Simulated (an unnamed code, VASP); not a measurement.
## TiS2: VASP beside the unnamed code

File INCAR:

```
SYSTEM = TiS2
PREC = Accurate
ENCUT = 500
EDIFF = 1E-6
ISMEAR = 0
SIGMA = 0.05
LREAL = .FALSE.
LASPH = .TRUE.
NELM = 200
ALGO = Normal
ISIF = 2
LWAVE = .FALSE.
LCHARG = .FALSE.
MAGMOM = 0 0 0 0 0 0 0 0 0
LORBIT = 11
LSORBIT = .TRUE.
GGA_COMPAT = .FALSE.
LORBMOM = .TRUE.
LMAXMIX = 4
GGA = PE
NBANDS = 37
KPAR = 4
```

KPOINTS

```
Automatic mesh
0
G
  12 12 6
  0 0 0
```

File POSCAR:

```
TiS2
1.0
    3.4129687387      0.0000000000      0.0000000000
   -1.7064843693      3.0148319827      0.0000000000
    0.0000000000      0.0000000000      6.4679174893
Ti S
1 2
Direct
    0.0000000000      0.0000000000      0.0000000000
    0.3333333333      0.6666666667      0.2196364634
    0.6666666667      0.3333333333      0.7803635366
```

Input for the unnamed code:

```yaml
crystal:
  lattice:
    - [3.4129687387, 0.0, 0.0]
    - [-1.7064843693, 3.0148319827, 0.0]
    - [0.0, 0.0, 6.4679174893]
  atoms:
    - { symbol: Ti, position: [0.0, 0.0, 0.0] }
    - { symbol: S, position: [0.3333333333, 0.6666666667, 0.2196364634] }
    - { symbol: S, position: [0.6666666667, 0.3333333333, 0.7803635366] }
basis:
  ecutwfc: 420
  ecutrho_ratio: 4
kpoints:
  mp_grid: { grid: [12, 12, 6] }
hamiltonian:
  xc: pbe
scf:
  occupations: { method: gaussian, width: 0.05 }
output:
  forces: true
  stress: true
  eigenvalues: true
  populations: true
magnetization:
  noncollinear: true
  spin_orbit: true
```

Change from the starting cell: strain e2 = +0.02, atoms carried along.

Alike in both runs: task single point; functional PBE; k mesh 12 × 12 × 6; occupations gaussian, width 0.05 eV; non-collinear spin, spin-orbit coupling.

```csv
,VASP,unnamed code
version,VASP 6.6.1,unnamed code
potentials or method,"VASP PAW PBE potentials, release 64 (Ti_sv, S)","plane waves, PAW"
plane-wave cutoff (eV),500,420
valence electrons in the cell,24,24
```

The unnamed code gave:

* pressure (GPa): -1.6
* traceless stress, the component that is largest in VASP (GPa): -1.17
* rms of the force components (eV/Å): 0.084

Question: Which values does VASP return?

Answer: Pressure (GPa): -1.7; traceless stress, the component that is largest in VASP (GPa): -1.19; rms of the force components (eV/Å): 0.081.

Atom by atom the forces differ by 0.003 eV/Å (rms over components). With one functional, cell and mesh, what is left measures potentials, basis and numerics.

Cost of the runs:

- unnamed code: 30 s of wall time on 4 threads of an Arm Neoverse V2, started by `dft run input.yaml --threads 4 --pin off --max-ram 7168MiB --backend cpu --events-out ev --progress --plain --runs-dir out`.

Each run was timed once on a shared host, so it is rough. A run may also have computed things that aren't shown. The unnamed code was a development build.
